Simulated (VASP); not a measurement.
Set up this calculation in VASP 6.6.1, as the native input.

```yaml
Task: single point
Functional: PBEsol
Potentials_or_basis: VASP PAW PBE potentials, release 64 (Ti_sv, Pb_d, O)
Cutoff: 520 eV
k_mesh: 2 × 2 × 2
Occupations: fermi-dirac, width 0.02 eV
Spin: no spin polarisation
Dipole_correction: no
Further_INCAR_settings: ALGO = Normal; EDIFF = 1e-06; NBANDS = 111
```

The structure of Ti4Pb5O12 (a cell with a defect) lies in POSCAR:

```
Ti4Pb5O12
1.0
   -3.9646000000      3.9646000000      3.9646000000
    3.9646000000     -3.9646000000      3.9646000000
    3.9646000000      3.9646000000     -3.9646000000
Ti Pb O
4 5 12
Direct
    0.4921808001      0.4851182969      0.4847399485
    0.0354134087     -0.0148943147      0.5352999042
   -0.0208722191      0.4850300156     -0.0262321546
    0.4954093730     -0.0033925238      0.0306588307
    0.0008323664      0.0038717651     -0.0043510064
    0.5581017000      0.5764137618      0.0445189931
    0.5242521314      0.0121323715      0.5091181960
   -0.1894516471      0.4491499773      0.3092619684
    0.1546688190      0.4866947485      0.6673182667
    0.4249104575      0.2109418352      0.2303889421
    0.2379559098      0.4724940725      0.2795111739
    0.2805831610      0.2195051203      0.5343414216
    0.0452504666      0.7639484437      0.2584497806
    0.7606568128      0.0000756697      0.2632043586
    0.7179791152      0.7494955355      0.5016016748
   -0.0361448822      0.2101977501      0.7470236594
    0.7509710942      0.4661378197      0.7232886041
    0.6675452757      0.2078519901     -0.0773344095
    0.5021818090      0.7512989961      0.7750971094
    0.2078898250     -0.0453891944      0.7702038037
    0.2693714372      0.7499873884      0.0470791505
```

The input as run:

INCAR

```
SYSTEM = Ti4Pb5O12
ALGO = Normal ; EDIFF = 1E-6
ENCUT = 520 ; GGA = PS
GGA_COMPAT = .FALSE. ; ISIF = 2
ISMEAR = -1 ; LASPH = .TRUE.
LCHARG = .TRUE. ; LELF = .TRUE.
LREAL = .FALSE. ; LVHAR = .TRUE.
LWAVE = .FALSE. ; NBANDS = 111
NELM = 120 ; PREC = Accurate
SIGMA = 0.02
```

KPOINTS

```
k-points
0
G
  2 2 2
  0 0 0
```

Potentials or basis: VASP PAW PBE potentials, release 64 (Ti_sv, Pb_d, O).

The run is started by

```sh
$ cat potpaw_PBE.64/Ti_sv/POTCAR potpaw_PBE.64/Pb_d/POTCAR potpaw_PBE.64/O/POTCAR > POTCAR
$ mpirun -np 1 vasp_std > vasp.out
```

It gave:

```json
{
 "Pressure": "20.1 GPa",
 "Largest force": "2.870 eV/Å",
 "Band gap on the k mesh": "zero (bands 95 and 96 overlap by 0.11 eV)"
}
```

Caveat: the k points lie up to 0.56 Å⁻¹ apart; the PAW data sets were made with another functional, which shifts forces and pressure a little; spin-orbit coupling is left out, which moves the levels of the heavy elements; semilocal functionals often make such compounds metallic where correlation or magnetic order opens a gap, which also shifts bond lengths.

It took 15 min on 1 thread of Oxide Virtual Turin-like Processor (shared host), peak memory 0.46 GiB.
